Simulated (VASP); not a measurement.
Here is a VASP 6.6.1 calculation.

INCAR

```
SYSTEM = Zn4SO3
PREC = Accurate ; ENCUT = 600
EDIFF = 1E-6 ; ISMEAR = 0
SIGMA = 0.1 ; LREAL = .False.
LASPH = .True. ; NELM = 120
ALGO = Normal ; ISIF = 2
LWAVE = .False. ; LCHARG = .False.
GGA = PS ; NBANDS = 46
GGA_COMPAT = .False.
```

The input KPOINTS:

```
regular mesh
0
Gamma
  4 4 4
  0 0 0
```

File POSCAR:

```
Zn4SO3
1.0
   -3.3908436574      0.0000000000      0.0000000000
    0.0000000000      5.7742753202     -0.0256630617
    1.6954218287     -2.8632974759     -5.4657966298
Zn S O
4 1 3
Direct
    0.0182323402      0.3435652153      0.0364646805
    0.4959138178      0.8391441259     -0.0081723645
    0.7525411961      0.4452392853      0.5050823923
    0.2266162482      0.8664776155      0.4532324964
    0.8134511910      0.1364419348      0.6269023819
    0.3103066102      0.6449051465      0.6206132204
    0.5703954862      0.2396959016      0.1407909724
    0.0485431103      0.7205307753      0.0970862206
```

Potentials or basis: VASP PAW PBE potentials, release 64 (Zn, S, O).

Launch:

```console
$ cat potpaw_PBE.64/Zn/POTCAR potpaw_PBE.64/S/POTCAR potpaw_PBE.64/O/POTCAR > POTCAR
$ mpirun -np 1 vasp_std > vasp.out
```

(1) What does it give for the pressure?

(2) Estimate the largest force.

(3) What does it give for the band gap on the k mesh?

## Answers

(1) 0.5 GPa.

(2) 0.020 eV/Å.

(3) 0.06 eV.

Caveat: the k points lie up to 0.48 Å⁻¹ apart; the smearing spreads over this small gap; semilocal functionals underestimate gaps, and a narrow one can read as zero; the PAW data sets were made with another functional, which shifts forces and pressure a little.

Run time: the PBEsol single point behind this (8 atoms in its input) took 3.2 min (wall time) on one MPI rank of Intel Xeon 8481C. The host was shared with other jobs.
